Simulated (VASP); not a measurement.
Runs of VASP 6.6.1 on SrO. The structure is that of space group P6_3/mmc (No. 194), or close to it. The cells are those of the table. 

```csv
cell,gap on the mesh (eV),pressure (GPa)
"a = 3.646, b = 3.646, c = 6.379 Å, angles 90.0, 90.0, 120.0°, 4 atoms",(b),-10.1
"a = 3.615, b = 3.615, c = 6.326 Å, angles 90.0, 90.0, 120.0°, 4 atoms",2.60,-8.7
"a = 3.553, b = 3.553, c = 6.217 Å, angles 90.0, 90.0, 120.0°, 4 atoms",2.88,-5.1
"a = 3.456, b = 3.456, c = 6.047 Å, angles 90.0, 90.0, 120.0°, 4 atoms",2.88,2.8
"a = 3.521, b = 3.521, c = 6.162 Å, angles 90.0, 90.0, 120.0°, 4 atoms",(a),-2.8
```

Alike in all rows: task single point; level LDA; potentials or basis VASP PAW LDA potentials, release 64 (Sr_sv, O); no spin polarisation; k mesh 6 × 6 × 3; cutoff (eV) 600; smearing gaussian 0.01 eV.

Estimate the missing entries.

(a) 2.89; (b) 2.47.

Caveats: the cell stands under tension (at least some runs).

A k mesh can miss the band edges, and the runs leave out spin-orbit coupling on Sr.

Cost: 4 timed runs behind this (LDA single point; inputs of 4 atoms) took 14 to 30 s of wall time each, on one MPI rank of Intel Xeon Platinum 8488C (Sapphire Rapids). Launch command: `mpirun -np 1 vasp_std > vasp.out`. The hosts were shared with other jobs.
